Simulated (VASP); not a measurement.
Write the native input for VASP 6.6.1 that does the following.

| Item | Value |
| --- | --- |
| Task | single point |
| Functional | PBE |
| Potentials or basis | VASP PAW PBE potentials, release 64 (Nb_sv, Si, O) |
| Cutoff | 600 eV |
| k mesh | 4 × 4 × 2 |
| Occupations | gaussian, width 0.15 eV |
| Spin | no spin polarisation |
| Dipole correction | no |
| Further INCAR settings | ALGO = Normal; EDIFF = 1e-06; NBANDS = 29 |

The structure of Nb2SiO2 lies in POSCAR:

```
Nb2SiO2
1.0
    2.4426420028     -2.4270165344     -0.0439374735
    2.4426420028      2.4270165344     -0.0439374735
   -2.3399493681      0.0000000000      5.4451530557
Nb Si O
2 1 2
Direct
    0.3664377029      0.3664377029      0.7325834438
    0.6335622971      0.6335622971      0.2674165562
    0.0000000000      0.0000000000      0.0000000000
    0.7501772881      0.2498227119      0.5000000000
    0.2498227119      0.7501772881      0.5000000000
```

The cell was built from a structure type or drawn by symmetry, and may not be a known phase.

The input as run:

INCAR

```
SYSTEM = Nb2SiO2
PREC     = Accurate       ! precision mode
ENCUT    = 600            ! plane-wave cutoff, eV
EDIFF    = 1E-6           ! SCF threshold, eV
ISMEAR   = 0              ! smearing method
SIGMA    = 0.15           ! smearing width, eV
LREAL    = .False.        ! projectors in reciprocal space
LASPH    = .True.         ! aspherical terms in the spheres
NELM     = 120            ! most SCF steps
ALGO     = Normal         ! electronic algorithm
ISIF     = 2              ! what is computed and relaxed
LWAVE    = .False.        ! write WAVECAR
LCHARG   = .True.         ! write CHGCAR
GGA      = PE             ! functional
LELF     = .True.         ! ELF
LVHAR    = .True.       
NBANDS   = 29             ! bands
GGA_COMPAT= .False.
```

KPOINTS

```
regular mesh
0
Gamma
  4 4 2
  0 0 0
```

Potentials or basis: VASP PAW PBE potentials, release 64 (Nb_sv, Si, O).

Launch:

```console
$ cat potpaw_PBE.64/Nb_sv/POTCAR potpaw_PBE.64/Si/POTCAR potpaw_PBE.64/O/POTCAR > POTCAR
$ mpirun -np 1 vasp_std > vasp.out
```

Results of the run:

* Pressure: -0.5 GPa
* Largest force: 0.023 eV/Å
* Band gap on the k mesh: zero (bands 21 and 22 overlap by 0.34 eV)

Caveat: the k points lie up to 0.58 Å⁻¹ apart.

It took 18 s on 1 thread of Intel(R) Xeon(R) 6975P-C (Granite Rapids), with other jobs on the host, peak memory 0.19 GiB.
